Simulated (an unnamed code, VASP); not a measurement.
One calculation of BaO, two programs

```xyz
2
Lattice="0.0000 2.7644 2.7644 2.7644 0.0000 2.7644 2.7644 2.7644 0.0000" Properties=species:S:1:pos:R:3 pbc="T T T"
Ba    0.0000    0.0000    0.0000
O     2.7644    2.7644    2.7644
```

Alike in both runs: task single point; functional PBE; dispersion D3(BJ); k mesh 8 × 8 × 8; occupations gaussian, width 0.02 eV; no spin polarisation.

|  | VASP | unnamed code |
| --- | --- | --- |
| version | VASP 6.6.1 | unnamed code |
| potentials or method | VASP PAW PBE potentials, release 64 (Ba_sv, O_h) | scalar-relativistic, plane waves, PAW |
| plane-wave cutoff (eV) | 1340 | 420 |
| valence electrons in the cell | 16 | 16 |

The unnamed code gave:

| Quantity | Value |
| --- | --- |
| gap on the k mesh at the Fermi level (eV) | 2.02 |
| least direct gap on the mesh (eV) | 2.02 |
| pressure (GPa) | 0.0 |

**Question.** What did VASP give for the same quantities?

**Answer.** gap on the k mesh at the Fermi level (eV): 1.96; least direct gap on the mesh (eV): 1.96; pressure (GPa): 1.7.

Spin-orbit coupling is off throughout.

Time and hardware:

- unnamed code: 0.82 s of wall time on 4 threads of an Intel Xeon Platinum 8488C (Sapphire Rapids), started by `dft run input.yaml --threads 4 --pin off --max-ram 11264MiB --backend cpu --events-out ev --progress --plain --runs-dir out`.

Each run was timed once on a shared host, so it is rough. A time includes anything else that the run computed. The unnamed code was a development build.
